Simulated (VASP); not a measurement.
# Mo2Cl (P6/mmm) in VASP: single point with PBE

Aim: the single point of Mo2Cl with PBE.

All numbers are computed with VASP 6.6.1; they aren't measurements. Logs are shortened: lines on timing, memory, paths and dates and some standing lists are left out, and cuts for length are marked.

## (1) The cell of the first run

Symmetry: P6/mmm, No. 191, hexagonal system. Conventional cell: a = 2.894 Å, b = 2.894 Å, c = 7.180 Å, α = 90.00°, β = 90.00°, γ = 120.00°. Within 3.1 Å of Mo (site symmetry 6mm) lie 1 Cl at 2.34 Å and 7 Mo at 2.50 to 2.89 Å. Within 3.1 Å of Cl (site symmetry 6/mmm) lie 2 Mo at 2.34 Å and 6 Cl at 2.89 Å.

The cell was generated, and may not be a known phase.

## (2) Single point, PBE, collinear spin

File INCAR:

```
SYSTEM = Mo2Cl
ALGO     = Normal         ! electronic algorithm
EDIFF    = 1E-6           ! SCF threshold, eV
ENCUT    = 500            ! plane-wave cutoff, eV
GGA      = PE             ! functional
GGA_COMPAT= .FALSE.      
ISIF     = 2              ! what is computed and relaxed
ISMEAR   = 0              ! smearing method
ISPIN    = 2              ! spin polarisation
LASPH    = .TRUE.         ! aspherical terms in the spheres
LCHARG   = .FALSE.        ! write CHGCAR
LMAXMIX  = 4              ! l up to which the mixer works
LORBIT   = 11             ! projections on sites
LREAL    = .FALSE.        ! projectors in reciprocal space
LWAVE    = .FALSE.        ! write WAVECAR
MAGMOM   = 1 1 0          ! initial moments
NBANDS   = 28             ! bands
NELM     = 200            ! most SCF steps
PREC     = Accurate       ! precision mode
SIGMA    = 0.2            ! smearing width, eV
```

File KPOINTS:

```
k-points
0
G
  7 7 3
  0 0 0
```

File POSCAR:

```
Mo2Cl
1.0
    2.8942193866      0.0000000000      0.0000000000
   -1.4471096933      2.5064675130      0.0000000000
    0.0000000000      0.0000000000      7.1795374511
Mo Cl
2 1
Direct
    0.0000000000      0.0000000000      0.6741976338
    0.0000000000      0.0000000000      0.3258023662
    0.0000000000      0.0000000000      0.0000000000
```

Potentials or basis: VASP PAW PBE potentials, release 64 (Mo_sv, Cl).

Started as:

```sh
$ cat potpaw_PBE.64/Mo_sv/POTCAR potpaw_PBE.64/Cl/POTCAR > POTCAR
$ mpirun -np 1 vasp_std > vasp.out
```

OUTCAR:

```text
SYSTEM = Mo2Cl
   EDIFF = 1E-6
   ENCUT = 500
   GGA = PE
   ISIF = 2
   ISMEAR = 0
   ISPIN = 2
   LASPH = .TRUE.
   LORBIT = 11
   LREAL = .FALSE.
   NELM = 200
   PREC = Accurate

 ion  position               nearest neighbor table
   1  0.000  0.000  0.674-   3 2.34   2 2.50
   2  0.000  0.000  0.326-   3 2.34   1 2.50
   3  0.000  0.000  0.000-   1 2.34   2 2.34

  LATTYP: Found a hexagonal cell.
 ALAT       =     2.8942193866
 C/A-ratio  =     2.4806472807

  Lattice vectors:

 A1 = (   2.8942193866,   0.0000000000,   0.0000000000)
 A2 = (  -1.4471096933,   2.5064675130,   0.0000000000)
 A3 = (   0.0000000000,   0.0000000000,   7.1795374511)

Analysis of symmetry for initial positions (statically):
=====================================================================
 Subroutine PRICEL returns:
 Original cell was already a primitive cell.

 Routine SETGRP: Setting up the symmetry group for a
 hexagonal supercell.

 Subroutine GETGRP returns: Found 24 space group operations
 (whereof 24 operations were pure point group operations)
 out of a pool of 24 trial point group operations.

The static configuration has the point symmetry D_6h.

Analysis of symmetry for dynamics (positions and initial velocities):
=====================================================================
 Subroutine PRICEL returns:
 Original cell was already a primitive cell.

 Routine SETGRP: Setting up the symmetry group for a
 hexagonal supercell.

 Subroutine GETGRP returns: Found 24 space group operations
 (whereof 24 operations were pure point group operations)
 out of a pool of 24 trial point group operations.

The dynamic configuration has the point symmetry D_6h.

Analysis of structural, dynamic, and magnetic symmetry:
=====================================================================
 Subroutine PRICEL returns:
 Original cell was already a primitive cell.

 Routine SETGRP: Setting up the symmetry group for a
 hexagonal supercell.

 Subroutine GETGRP returns: Found 24 space group operations
 (whereof 24 operations were pure point group operations)
 out of a pool of 24 trial point group operations.

The overall configuration has the point symmetry D_6h.

 Subroutine INISYM returns: Found 24 space group operations
 (whereof 24 operations are pure point group operations),
 and found     1 'primitive' translations

----------------------------------------------------------------------------------------

                                     Primitive cell

  volume of cell :      52.0823

  direct lattice vectors                    reciprocal lattice vectors
     2.894219387  0.000000000  0.000000000     0.345516309  0.199483934  0.000000000
    -1.447109693  2.506467513  0.000000000     0.000000000  0.398967868  0.000000000
     0.000000000  0.000000000  7.179537451     0.000000000  0.000000000  0.139284739

  length of vectors
     2.894219387  2.894219387  7.179537451     0.398967868  0.398967868  0.139284739

  position of ions in fractional coordinates (direct lattice)
     0.000000000  0.000000000  0.674197634
     0.000000000  0.000000000  0.325802366
     0.000000000  0.000000000  0.000000000

  ion indices of the primitive-cell ions
   primitive index   ion index
                 1           1
                 2           2
                 3           3

----------------------------------------------------------------------------------------

 KPOINTS: k-points

Automatic generation of k-mesh.
 Grid dimensions read from file:
 generate k-points for:    7    7    3

 Generating k-lattice:

  Cartesian coordinates                     Fractional coordinates (reciprocal lattice)
     0.049359473  0.028497705  0.000000000     0.142857143 -0.000000000  0.000000000
     0.000000000  0.056995410  0.000000000     0.000000000  0.142857143  0.000000000
     0.000000000  0.000000000  0.046428246     0.000000000  0.000000000  0.333333333

  Length of vectors
     0.056995410  0.056995410  0.046428246

  Shift w.r.t. Gamma in fractional coordinates (k-lattice)
     0.000000000  0.000000000  0.000000000

 Subroutine IBZKPT returns following result:
 ===========================================

 Found     16 irreducible k-points:

 Following reciprocal coordinates:
            Coordinates               Weight
  0.000000  0.000000  0.000000      1.000000
  0.142857  0.000000  0.000000      6.000000
  0.285714  0.000000  0.000000      6.000000
  0.428571  0.000000  0.000000      6.000000
  0.142857  0.142857  0.000000      6.000000
  0.285714  0.142857  0.000000     12.000000
[... 8 lines left out ...]
  0.428571  0.142857  0.333333     12.000000
  0.285714  0.285714  0.333333     12.000000
   k-points           NKPTS =     16   k-points in BZ     NKDIM =     16   number of bands    NBANDS=     28
   number of dos      NEDOS =    301   number of ions     NIONS =      3
   total plane-waves  NPLWV =  31104
   dimension x,y,z NGX =    24 NGY =   24 NGZ =   54
   dimension x,y,z NGXF=    48 NGYF=   48 NGZF=  108
   ions per type =               2   1
   NGX,Y,Z   is equivalent  to a cutoff of  13.79, 13.79, 12.50 a.u.
   NGXF,Y,Z  is equivalent  to a cutoff of  27.57, 27.57, 25.01 a.u.
 SYSTEM =  Mo2Cl
   PREC   = accura    normal or accurate (medium, high low for compatibility)
   ISTART =      0    job   : 0-new  1-cont  2-samecut
   ICHARG =      2    charge: 1-file 2-atom 10-const
   ISPIN  =      2    spin polarized calculation?
   LNONCOLLINEAR =      F non collinear calculations
   LSORBIT =      F    spin-orbit coupling
   LASPH  =      T    aspherical Exc in radial PAW
   ENCUT  =  500.0 eV  36.75 Ry    6.06 a.u.   5.28  5.28 13.09*2*pi/ulx,y,z
   NELM   =    200;   NELMIN=  2; NELMDL= -5     # of ELM steps
   EDIFF  = 0.1E-05   stopping-criterion for ELM
   LREAL  =      F    real-space projection
   EDIFFG = 0.1E-04   stopping-criterion for IOM
   NSW    =      0    number of steps for IOM
   IBRION =     -1    ionic relax: 0-MD 1-quasi-New 2-CG
   NFREE  =      0    steps in history (QN), initial steepest desc. (CG)
   ISIF   =      2    stress and relaxation
   ISYM   =      2    0-nonsym 1-usesym 2-fastsym
   POTIM  = 0.5000    time-step for ionic-motion
   TEBEG  =    0.0;   TEEND  =   0.0 temperature during run
   PSTRESS=    0.0 pullay stress
   NELECT =      35.0000    total number of electrons
   NUPDOWN=      -1.0000    fix difference up-down
   EMIN   =  10.00;   EMAX   =-10.00  energy-range for DOS
   EFERMI =   0.00;   METHOD = LEGACY
   ISMEAR =     0;   SIGMA  =   0.20  broadening in eV -4-tet -1-fermi 0-gaus
   EFERMI_NEDOS =   21; number of points for ismear=-14 and -15
   IALGO  =     38    algorithm
   IMIX   =      4    mixing-type and parameters
     AMIX     =   0.40;   BMIX     =  1.00
     AMIX_MAG =   1.60;   BMIX_MAG =  1.00
  volume/ion in A,a.u.               =      17.36       117.16
  Fermi-wavevector in a.u.,A,eV,Ry     =   1.433951  2.709774 27.976493  2.056214
  Thomas-Fermi vector in A             =   2.553413
   LORBIT       =     11    0 simple, 1 ext, 2 COOP (PROOUT), +10 PAW based schemes
   GGA     = PE    functional components
   LHFCALC =     F    Hartree Fock is set to
   AEXX    =    0.0000 exact exchange contribution
   IVDW    =     0    specifies the selected vdW correction
   LEPSILON=     F    determine dielectric tensor
   LRPA    =     F    only Hartree local field effects (RPA)
 spin polarized calculation
 Gauss-broadening in eV      SIGMA  =   0.20
  energy-cutoff  :      500.00
  volume of cell :       52.08
 maximum number of plane-waves:      1335
 NGX is ok and might be reduce to    24

 number of electron      34.9999998 magnetization      -0.0019096

 number of electron      34.9999998 magnetization       0.0009711

 Free energy of the ion-electron system (eV)
  ---------------------------------------------------
  ext. energy  EPLUGINS =         0.00000000
  ---------------------------------------------------
  free energy    TOTEN  =       -21.20261649 eV

  energy without entropy =      -21.09374503  energy(sigma->0) =      -21.14818076

 E-fermi :   9.3237     XC(G=0): -11.9885

 val. band max:        9.2992433235   @ k =   0.2857   0.0000   0.3333
 cond. band min:       9.3677337661   @ k =   0.4286   0.0000   0.3333
 fundamental gap:      0.0684904425
 Fermi energy:         9.3237344592

 spin component 1

 k-point     1 :       0.0000    0.0000    0.0000
  band No.  band energies     occupation
      1     -51.7323      1.00000
      2     -51.5831      1.00000
      3     -26.5011      1.00000
      4     -25.5083      1.00000
      5     -25.2592      1.00000
      6     -25.2592      1.00000
[... 20 lines left out ...]
     27      21.0798      0.00000
     28      21.6142      0.00000

 k-point     2 :       0.1429    0.0000    0.0000
  band No.  band energies     occupation
      1     -51.7112      1.00000
      2     -51.5628      1.00000
      3     -26.4759      1.00000
      4     -25.4901      1.00000
      5     -25.4163      1.00000
      6     -25.3045      1.00000
[... 20 lines left out ...]
     27      20.7866      0.00000
     28      21.3260      0.00000

 k-point     3 :       0.2857    0.0000    0.0000
  band No.  band energies     occupation
      1     -51.6636      1.00000
      2     -51.5167      1.00000
      3     -26.4186      1.00000
      4     -25.7593      1.00000
      5     -25.6322      1.00000
      6     -25.4470      1.00000
[... 367 lines left out ...]
      2     -51.4692      1.00000
      3     -26.3540      1.00000
      4     -26.0143      1.00000
      5     -25.8754      1.00000
      6     -25.5475      1.00000
[... 20 lines left out ...]
     27      19.3914      0.00000
     28      20.0207      0.00000

 k-point    16 :       0.2857    0.2857    0.3333
  band No.  band energies     occupation
      1     -51.6095      1.00000
      2     -51.4646      1.00000
      3     -26.3484      1.00000
      4     -25.9077      1.00000
      5     -25.7741      1.00000
      6     -25.7012      1.00000
[... 20 lines left out ...]
     27      20.2352      0.00000
     28      20.6183      0.00000
 Fermi energy:         9.3237344592

 spin component 2

 k-point     1 :       0.0000    0.0000    0.0000
  band No.  band energies     occupation
      1     -51.7320      1.00000
      2     -51.5828      1.00000
      3     -26.5008      1.00000
      4     -25.5080      1.00000
      5     -25.2589      1.00000
      6     -25.2589      1.00000
[... 20 lines left out ...]
     27      21.0800      0.00000
     28      21.6142      0.00000

 k-point     2 :       0.1429    0.0000    0.0000
  band No.  band energies     occupation
      1     -51.7109      1.00000
      2     -51.5625      1.00000
      3     -26.4755      1.00000
      4     -25.4898      1.00000
      5     -25.4160      1.00000
      6     -25.3043      1.00000
[... 20 lines left out ...]
     27      20.7866      0.00000
     28      21.3262      0.00000

 k-point     3 :       0.2857    0.0000    0.0000
  band No.  band energies     occupation
      1     -51.6633      1.00000
      2     -51.5165      1.00000
      3     -26.4183      1.00000
      4     -25.7591      1.00000
      5     -25.6319      1.00000
      6     -25.4467      1.00000
[... 368 lines left out ...]
      3     -26.3537      1.00000
      4     -26.0140      1.00000
      5     -25.8752      1.00000
      6     -25.5472      1.00000
[... 20 lines left out ...]
     27      19.3916      0.00000
     28      20.0209      0.00000

 k-point    16 :       0.2857    0.2857    0.3333
  band No.  band energies     occupation
      1     -51.6093      1.00000
      2     -51.4644      1.00000
      3     -26.3481      1.00000
      4     -25.9075      1.00000
      5     -25.7739      1.00000
      6     -25.7010      1.00000
[... 20 lines left out ...]
     27      20.2354      0.00000
     28      20.6184      0.00000

------------------------ aborting loop because EDIFF is reached ----------------------------------------

  FORCE on cell =-STRESS in cart. coord.  units (eV):
  Direction    XX          YY          ZZ          XY          YZ          ZX
  --------------------------------------------------------------------------------------
  -------------------------------------------------------------------------------------
  Total        0.0040510      0.0040510      0.2376545      0.0000000      0.0000000      0.0000000
  in kB        0.1246186      0.1246186      7.3108292      0.0000000      0.0000000      0.0000000
  external PRESSURE =       2.5200221 kB  Pullay stress =       0.0000000 kB

 VOLUME and BASIS-vectors are now :
 -----------------------------------------------------------------------------
  energy-cutoff  :      500.00
  volume of cell :       52.08
      direct lattice vectors                 reciprocal lattice vectors
     2.894219387  0.000000000  0.000000000     0.345516309  0.199483934  0.000000000
    -1.447109693  2.506467513  0.000000000     0.000000000  0.398967868  0.000000000
     0.000000000  0.000000000  7.179537451     0.000000000  0.000000000  0.139284739

 POSITION                                       TOTAL-FORCE (eV/Angst)
 -----------------------------------------------------------------------------------
      0.00000      0.00000      4.84043         0.000000      0.000000      0.005254
      0.00000      0.00000      2.33911        -0.000000     -0.000000     -0.005254
      0.00000      0.00000      0.00000        -0.000000      0.000000      0.000000
 -----------------------------------------------------------------------------------
    total drift:                                0.000000      0.000000      0.000000

  FREE ENERGIE OF THE ION-ELECTRON SYSTEM (eV)
  ---------------------------------------------------
  free  energy   TOTEN  =       -21.2026164891 eV

  energy  without entropy=      -21.0937450295  energy(sigma->0) =      -21.14818076

 total charge

# of ion       s       p       d       tot
------------------------------------------
    1        2.326   6.127   3.937  12.390
    2        2.326   6.127   3.937  12.390
    3        1.619   3.494   0.000   5.113
--------------------------------------------------
tot          6.271  15.749   7.874  29.894

 magnetization (x)

# of ion       s       p       d       tot
------------------------------------------
    1        0.000   0.000   0.000   0.000
    2        0.000   0.000   0.000   0.000
    3        0.000   0.000   0.000   0.000
--------------------------------------------------
tot          0.000   0.000   0.001   0.001
```

It took 1.8 min on 1 thread of Intel Xeon 8481C, shared host; peak memory 0.21 GiB.

Results:

```yaml
Free_energy: -21.2026 eV
Pressure: 0.3 GPa
Largest_force: 0.005 eV/Å
Net_moment: 0.00 μB per cell
Valence_electrons_inside_the_program's_atomic_spheres: Mo 12.39; Cl 5.11
```

Forces on the atoms (eV/Å):
```
Mo   0.000  0.000  0.005
Mo   0.000  0.000 -0.005
Cl   0.000  0.000  0.000
```
